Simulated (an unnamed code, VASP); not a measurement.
ZnSe in VASP and in the unnamed code

```
Zn Se
1.0
     0.00000    3.01160    2.51050
     2.51050    0.00000    2.51050
     2.51050    3.01160    0.00000
Zn Se
1 1
Direct
  0.00000 0.00000 0.00000
  0.75000 0.75000 0.75000
```

Alike in both runs: task single point; functional LDA; k mesh 10 × 10 × 10; occupations gaussian, width 0.05 eV; no spin polarisation.

```csv
,VASP,unnamed code
version,VASP 6.6.1,unnamed code
potentials or method,"VASP PAW LDA potentials, release 64 (Zn, Se), cutoff 520 eV","scalar-relativistic, plane waves, PAW"
valence electrons in the cell,18,28
```

VASP gave:

```
gap on the k mesh at the Fermi level (eV)                     : 1.34
least direct gap on the mesh (eV)                             : 1.34
pressure (GPa)                                                : 11.8
traceless stress, the component that is largest in VASP (GPa) : -6.16
```

Q: Estimate the unnamed code's values.

A: gap on the k mesh at the Fermi level (eV): 1.29; least direct gap on the mesh (eV): 1.29; pressure (GPa): 11.1; traceless stress, the component that is largest in VASP (GPa): -6.22.

LDA's correlation is that of Perdew and Zunger in VASP and of Perdew and Wang (1992) in the unnamed code. VASP's potentials hold 18 valence electrons a cell and the unnamed code's 28, so a difference there can come from the potentials and not from the codes.

How long it took:

|  | VASP | unnamed code |
| --- | --- | --- |
| wall time | not given | 5 s |
| run on | 1 core | 1 thread |
| processor | Intel Xeon 6975P-C (Granite Rapids) | Intel Xeon 6975P-C (Granite Rapids) |
| launch command | `mpirun -np 1 vasp_std > vasp.out` | `dft run input.yaml --threads 1 --pin off --max-ram 2048MiB --backend cpu --events-out ev --progress --plain --runs-dir out` |

Each time is that of a single run on a host shared with other jobs, which can slow it. A time includes anything else that the run computed. The unnamed code was a development build.
